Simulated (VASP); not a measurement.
# TiC (Fm-3m) in VASP: notebook

TiC is run at these levels: r2SCAN; tasks: single point.

Everything below comes from runs of VASP 6.6.1. Logs are shortened: lines on timing, memory, paths and dates and some standing lists are left out, and cuts for length are marked.

### 1 The cell of the first run

The structure is cubic, space group Fm-3m (No. 225). Conventional cell: a = 4.319 Å, b = 4.319 Å, c = 4.319 Å, α = 90.00°, β = 90.00°, γ = 90.00°. Ti (site symmetry m-3m) has 6 C at 2.16 Å within 2.9 Å. C (site symmetry m-3m) has 6 Ti at 2.16 Å within 2.9 Å.

### 2 Single point, r2SCAN

The input, POSCAR:

```
TiC
1.0
    0.0000000000      2.1593000000      2.1593000000
    2.1593000000      0.0000000000      2.1593000000
    2.1593000000      2.1593000000      0.0000000000
Ti C
1 1
Direct
    0.0000000000      0.0000000000      0.0000000000
    0.5000000000      0.5000000000      0.5000000000
```

The input, INCAR.step1:

```
SYSTEM = TiC
  PREC = Accurate
  ENCUT = 660
  ISMEAR = 1
  SIGMA = 0.1
  LREAL = .FALSE.
  LASPH = .TRUE.
  NELM = 120
  NBANDS = 15
  GGA = PE
  ALGO = Normal
  EDIFF = 1E-5
  LWAVE = .TRUE.
  LCHARG = .FALSE.
  GGA_COMPAT = .FALSE.
```

The input, INCAR.step2:

```
SYSTEM = TiC
  PREC = Accurate
  ENCUT = 660
  EDIFF = 1E-6
  ISMEAR = 1
  SIGMA = 0.1
  LREAL = .FALSE.
  LASPH = .TRUE.
  NELM = 120
  ALGO = Normal
  ISIF = 2
  LWAVE = .FALSE.
  LCHARG = .TRUE.
  METAGGA = R2SCAN
  LMIXTAU = .TRUE.
  LELF = .TRUE.
  LVHAR = .TRUE.
  NBANDS = 15
  ISTART = 1
  GGA_COMPAT = .FALSE.
```

The input, KPOINTS:

```
regular mesh
0
G
  12 12 12
  0 0 0
```

Potentials or basis: VASP PAW PBE potentials, release 64 (Ti_sv, C).

Launch:

```
> cat potpaw_PBE.64/Ti_sv/POTCAR potpaw_PBE.64/C/POTCAR > POTCAR
> cp INCAR.step1 INCAR
> mpirun -np 1 vasp_std > vasp.out
> cp INCAR.step2 INCAR
> mpirun -np 1 vasp_std > vasp.out
```

OUTCAR:

```text
SYSTEM = TiC
   PREC = Accurate
   ENCUT = 660
   EDIFF = 1E-6
   ISMEAR = 1
   LREAL = .FALSE.
   LASPH = .TRUE.
   NELM = 120
   ISIF = 2
   METAGGA = R2SCAN
   ISTART = 1

 ion  position               nearest neighbor table
   1  0.000  0.000  0.000-   2 2.16   2 2.16   2 2.16   2 2.16   2 2.16   2 2.16
   2  0.500  0.500  0.500-   1 2.16   1 2.16   1 2.16   1 2.16   1 2.16   1 2.16

  LATTYP: Found a face centered cubic cell.
 ALAT       =     4.3186000000

  Lattice vectors:

 A1 = (   0.0000000000,   2.1593000000,   2.1593000000)
 A2 = (   2.1593000000,   0.0000000000,   2.1593000000)
 A3 = (   2.1593000000,   2.1593000000,   0.0000000000)

Analysis of symmetry for initial positions (statically):
=====================================================================
 Subroutine PRICEL returns:
 Original cell was already a primitive cell.

 Routine SETGRP: Setting up the symmetry group for a
 face centered cubic supercell.

 Subroutine GETGRP returns: Found 48 space group operations
 (whereof 48 operations were pure point group operations)
 out of a pool of 48 trial point group operations.

The static configuration has the point symmetry O_h .

Analysis of symmetry for dynamics (positions and initial velocities):
=====================================================================
 Subroutine PRICEL returns:
 Original cell was already a primitive cell.

 Routine SETGRP: Setting up the symmetry group for a
 face centered cubic supercell.

 Subroutine GETGRP returns: Found 48 space group operations
 (whereof 48 operations were pure point group operations)
 out of a pool of 48 trial point group operations.

The dynamic configuration has the point symmetry O_h .

 Subroutine INISYM returns: Found 48 space group operations
 (whereof 48 operations are pure point group operations),
 and found     1 'primitive' translations

----------------------------------------------------------------------------------------

                                     Primitive cell

  volume of cell :      20.1358

  direct lattice vectors                    reciprocal lattice vectors
     0.000000000  2.159300000  2.159300000    -0.231556523  0.231556523  0.231556523
     2.159300000  0.000000000  2.159300000     0.231556523 -0.231556523  0.231556523
     2.159300000  2.159300000  0.000000000     0.231556523  0.231556523 -0.231556523

  length of vectors
     3.053711345  3.053711345  3.053711345     0.401067663  0.401067663  0.401067663

  position of ions in fractional coordinates (direct lattice)
     0.000000000  0.000000000  0.000000000
     0.500000000  0.500000000  0.500000000

  ion indices of the primitive-cell ions
   primitive index   ion index
                 1           1
                 2           2

----------------------------------------------------------------------------------------

 KPOINTS: regular mesh

Automatic generation of k-mesh.
 Grid dimensions read from file:
 generate k-points for:   12   12   12

 Generating k-lattice:

  Cartesian coordinates                     Fractional coordinates (reciprocal lattice)
    -0.019296377  0.019296377  0.019296377     0.083333333  0.000000000  0.000000000
     0.019296377 -0.019296377  0.019296377     0.000000000  0.083333333  0.000000000
     0.019296377  0.019296377 -0.019296377     0.000000000  0.000000000  0.083333333

  Length of vectors
     0.033422305  0.033422305  0.033422305

  Shift w.r.t. Gamma in fractional coordinates (k-lattice)
     0.000000000  0.000000000  0.000000000

 Subroutine IBZKPT returns following result:
 ===========================================

 Found     72 irreducible k-points:

 Following reciprocal coordinates:
            Coordinates               Weight
  0.000000  0.000000  0.000000      1.000000
  0.083333  0.000000  0.000000      8.000000
  0.166667  0.000000  0.000000      8.000000
  0.250000  0.000000  0.000000      8.000000
  0.333333  0.000000  0.000000      8.000000
  0.416667  0.000000  0.000000      8.000000
[... 16 lines left out ...]
  0.500000  0.166667  0.000000     24.000000
 -0.416667  0.166667  0.000000     24.000000
 [... further k-points ...]
   k-points           NKPTS =     72   k-points in BZ     NKDIM =     72   number of bands    NBANDS=     15
   number of dos      NEDOS =    301   number of ions     NIONS =      2
   total plane-waves  NPLWV =  21952
   dimension x,y,z NGX =    28 NGY =   28 NGZ =   28
   dimension x,y,z NGXF=    56 NGYF=   56 NGZF=   56
   ions per type =               1   1
   NGX,Y,Z   is equivalent  to a cutoff of  15.24, 15.24, 15.24 a.u.
   NGXF,Y,Z  is equivalent  to a cutoff of  30.49, 30.49, 30.49 a.u.
 SYSTEM =  TiC
   PREC   = accura    normal or accurate (medium, high low for compatibility)
   ISTART =      1    job   : 0-new  1-cont  2-samecut
   ICHARG =      0    charge: 1-file 2-atom 10-const
   ISPIN  =      1    spin polarized calculation?
   LNONCOLLINEAR =      F non collinear calculations
   LSORBIT =      F    spin-orbit coupling
   LASPH  =      T    aspherical Exc in radial PAW
   ENCUT  =  660.0 eV  48.51 Ry    6.96 a.u.   6.40  6.40  6.40*2*pi/ulx,y,z
   NELM   =    120;   NELMIN=  2; NELMDL=  0     # of ELM steps
   EDIFF  = 0.1E-05   stopping-criterion for ELM
   LREAL  =      F    real-space projection
   EDIFFG = 0.1E-04   stopping-criterion for IOM
   NSW    =      0    number of steps for IOM
   IBRION =     -1    ionic relax: 0-MD 1-quasi-New 2-CG
   NFREE  =      0    steps in history (QN), initial steepest desc. (CG)
   ISIF   =      2    stress and relaxation
   ISYM   =      2    0-nonsym 1-usesym 2-fastsym
   POTIM  = 0.5000    time-step for ionic-motion
   TEBEG  =    0.0;   TEEND  =   0.0 temperature during run
   PSTRESS=    0.0 pullay stress
   NELECT =      16.0000    total number of electrons
   NUPDOWN=      -1.0000    fix difference up-down
   EMIN   =  10.00;   EMAX   =-10.00  energy-range for DOS
   EFERMI =   0.00;   METHOD = LEGACY
   ISMEAR =     1;   SIGMA  =   0.10  broadening in eV -4-tet -1-fermi 0-gaus
   EFERMI_NEDOS =   21; number of points for ismear=-14 and -15
   IALGO  =     38    algorithm
   IMIX   =      4    mixing-type and parameters
     AMIX     =   0.40;   BMIX     =  1.00
     AMIX_MAG =   1.60;   BMIX_MAG =  1.00
  volume/ion in A,a.u.               =      10.07        67.94
  Fermi-wavevector in a.u.,A,eV,Ry     =   1.516323  2.865436 31.283015  2.299237
  Thomas-Fermi vector in A             =   2.625728
   LORBIT       =      0    0 simple, 1 ext, 2 COOP (PROOUT), +10 PAW based schemes
   METAGGA = R2SCAN    functional components
   LHFCALC =     F    Hartree Fock is set to
   AEXX    =    0.0000 exact exchange contribution
   IVDW    =     0    specifies the selected vdW correction
   LEPSILON=     F    determine dielectric tensor
   LRPA    =     F    only Hartree local field effects (RPA)
 non-spin polarized calculation
 Methfessel and Paxton  Order N= 1 SIGMA  =   0.10
  energy-cutoff  :      660.00
  volume of cell :       20.14
 maximum number of plane-waves:       794
 NGX is ok and might be reduce to    28

 number of electron      16.0000001 magnetization

 Free energy of the ion-electron system (eV)
  ---------------------------------------------------
  ext. energy  EPLUGINS =         0.00000000
  ---------------------------------------------------
  free energy    TOTEN  =       -24.87134386 eV

  energy without entropy =      -24.87114524  energy(sigma->0) =      -24.87127766

 E-fermi :   9.6968     XC(G=0): -13.6401

 val. band max:        9.6240604752   @ k =   0.0833   0.0000   0.0000
 cond. band min:       9.7118554382   @ k =   0.4167   0.3333   0.0000
 fundamental gap:      0.0877949630
 Fermi energy:         9.6967995178

 k-point     1 :       0.0000    0.0000    0.0000
  band No.  band energies     occupation
      1     -49.3586      2.00000
      2     -24.3329      2.00000
      3     -24.3329      2.00000
      4     -24.3329      2.00000
      5      -3.6532      2.00000
      6      10.4606     -0.00000
      7      10.4606     -0.00000
      8      10.4606     -0.00000
      9      11.2713     -0.00000
     10      11.2713     -0.00000
     11      11.2713     -0.00000
     12      11.3302     -0.00000
     13      11.3302     -0.00000
     14      20.9277      0.00000
     15      24.4630      0.00000

 k-point     2 :       0.0833    0.0000    0.0000
  band No.  band energies     occupation
      1     -49.3534      2.00000
      2     -24.3698      2.00000
      3     -24.3362      2.00000
      4     -24.3362      2.00000
      5      -3.4910      2.00000
      6       9.6241      1.93815
      7       9.8238     -0.07031
      8       9.8238     -0.07031
      9      10.7278     -0.00000
     10      10.7278     -0.00000
     11      11.7348      0.00000
     12      12.7523      0.00000
     13      12.7523      0.00000
     14      21.2212      0.00000
     15      24.4893      0.00000

 k-point     3 :       0.1667    0.0000    0.0000
  band No.  band energies     occupation
      1     -49.3392      2.00000
      2     -24.4697      2.00000
      3     -24.3451      2.00000
      4     -24.3451      2.00000
      5      -3.0222      2.00000
      6       8.2220      2.00000
      7       8.6701      2.00000
      8       8.6702      2.00000
      9      11.0483     -0.00000
     10      11.0483     -0.00000
     11      12.2146      0.00000
     12      14.2710      0.00000
     13      14.2710      0.00000
     14      21.7545      0.00000
     15      24.4313      0.00000

 k-point     4 :       0.2500    0.0000    0.0000
  band No.  band energies     occupation
      1     -49.3196      2.00000
      2     -24.6038      2.00000
      3     -24.3572      2.00000
      4     -24.3572      2.00000
      5      -2.3000      2.00000
      6       6.6957      2.00000
      7       7.7150      2.00000
      8       7.7150      2.00000
      9      11.5562     -0.00000
     10      11.5562     -0.00000
     11      12.6522      0.00000
     12      15.7254      0.00000
     13      15.7254      0.00000
     14      21.4293      0.00000
     15      24.8809      0.00000
[... 307 lines left out ...]
 k-point    22 :       0.4167    0.1667    0.0000
  band No.  band energies     occupation
      1     -49.2839      2.00000
      2     -24.7466      2.00000
      3     -24.4335      2.00000
      4     -24.4179      2.00000
      5      -1.0659      2.00000
      6       4.9091      2.00000
      7       6.7301      2.00000
      8       7.4186      2.00000
      9      11.3044     -0.00000
     10      12.7811      0.00000
     11      13.6950      0.00000
     12      15.7107      0.00000
     13      17.1577      0.00000
     14      21.4744      0.00000
     15      25.4212      0.00000

 k-point    23 :       0.5000    0.1667    0.0000
  band No.  band energies     occupation
      1     -49.2738      2.00000
      2     -24.8036      2.00000
      3     -24.4588      2.00000
      4     -24.4139      2.00000
      5      -0.4926      2.00000
      6       4.2851      2.00000
      7       6.4029      2.00000
      8       6.9303      2.00000
      9      11.9988      0.00000
     10      12.8941      0.00000
     11      13.7980      0.00000
     12      16.7328      0.00000
     13      17.0485      0.00000
     14      20.6434      0.00000
     15      24.9229      0.00000

 k-point    24 :      -0.4167    0.1667    0.0000
  band No.  band energies     occupation
      1     -49.2725      2.00000
      2     -24.8091      2.00000
      3     -24.4770      2.00000
      4     -24.4008      2.00000
      5      -0.3397      2.00000
      6       4.1064      2.00000
      7       6.4244      2.00000
      8       6.6787      2.00000
      9      12.5589      0.00000
     10      12.6554      0.00000
     11      13.7579      0.00000
     12      16.5553      0.00000
     13      17.5926      0.00000
     14      20.2769      0.00000
     15      24.6686      0.00000

 [... further k-points ...]
[... 5 lines left out ...]
  --------------------------------------------------------------------------------------
  -------------------------------------------------------------------------------------
  Total        0.3081274      0.3081274      0.3081274      0.0000000      0.0000000      0.0000000
  in kB       24.5172578     24.5172578     24.5172578      0.0000000      0.0000000      0.0000000
  external PRESSURE =      24.5172578 kB  Pullay stress =       0.0000000 kB

 VOLUME and BASIS-vectors are now :
 -----------------------------------------------------------------------------
  energy-cutoff  :      660.00
  volume of cell :       20.14
      direct lattice vectors                 reciprocal lattice vectors
     0.000000000  2.159300000  2.159300000    -0.231556523  0.231556523  0.231556523
     2.159300000  0.000000000  2.159300000     0.231556523 -0.231556523  0.231556523
     2.159300000  2.159300000  0.000000000     0.231556523  0.231556523 -0.231556523

 POSITION                                       TOTAL-FORCE (eV/Angst)
 -----------------------------------------------------------------------------------
      0.00000      0.00000      0.00000        -0.000000     -0.000000      0.000000
      2.15930      2.15930      2.15930         0.000000      0.000000     -0.000000
 -----------------------------------------------------------------------------------
    total drift:                               -0.000000      0.000000      0.000000

  FREE ENERGIE OF THE ION-ELECTRON SYSTEM (eV)
  ---------------------------------------------------
  free  energy   TOTEN  =       -24.8713438630 eV

  energy  without entropy=      -24.8711452402  energy(sigma->0) =      -24.87127766
```

Run time: 2.2 min. Hardware: 1 thread of Intel Xeon 8481C, shared host; peak memory 0.19 GiB.

Results:

| Property | Result |
| --- | --- |
| Free energy | -24.8713 eV |
| Pressure | 2.5 GPa |
| Band gap on the k mesh | zero (bands 8 and 9 overlap by 1.32 eV) |

Caveat: the PAW data sets were made with another functional, which shifts forces and pressure a little.

### 3 Single point, r2SCAN

POSCAR is that of step 2.

INCAR.step1, as its differences from that of step 2:

```diff
@@ -4,3 +4,3 @@
   ISMEAR = 1
-  SIGMA = 0.1
+  SIGMA = 0.025
   LREAL = .FALSE.
```

INCAR.step2, as its differences from that of step 2:

```diff
@@ -5,3 +5,3 @@
   ISMEAR = 1
-  SIGMA = 0.1
+  SIGMA = 0.025
   LREAL = .FALSE.
```

KPOINTS is that of step 2.

Potentials or basis: VASP PAW PBE potentials, release 64 (Ti_sv, C).

Launch:

```
> cat potpaw_PBE.64/Ti_sv/POTCAR potpaw_PBE.64/C/POTCAR > POTCAR
> cp INCAR.step1 INCAR
> mpirun -np 1 vasp_std > vasp.out
> cp INCAR.step2 INCAR
> mpirun -np 1 vasp_std > vasp.out
```

Run time: 2.5 min. Hardware: 1 thread of Intel Xeon 8481C, shared host; peak memory 0.19 GiB.

Results (log left out):

```yaml
Free_energy: -24.8713 eV
Pressure: 2.5 GPa
Band_gap_on_the_k_mesh: zero (bands 8 and 9 overlap by 1.32 eV)
```

Levels at points of the mesh, in eV from the Fermi level:
```csv
k point,band 4,band 5,band 6,band 7,band 8,band 9,band 10,band 11,band 12,band 13
"(0.00, 0.00, 0.00)",-34.04,-13.36,0.75,0.75,0.75,1.56,1.56,1.56,1.62,1.62
"(0.50, 0.00, 0.00)",-34.09,-9.81,-6.25,-3.28,-3.28,3.06,3.06,4.31,8.49,8.49
"(0.50, 0.50, 0.00)",-34.22,-11.09,-3.81,-1.66,-0.25,-0.25,2.65,3.70,3.70,5.92
```

Caveat: the PAW data sets were made with another functional, which shifts forces and pressure a little.

The gap in the log of VASP goes by the Fermi energy; the results here count the filled bands.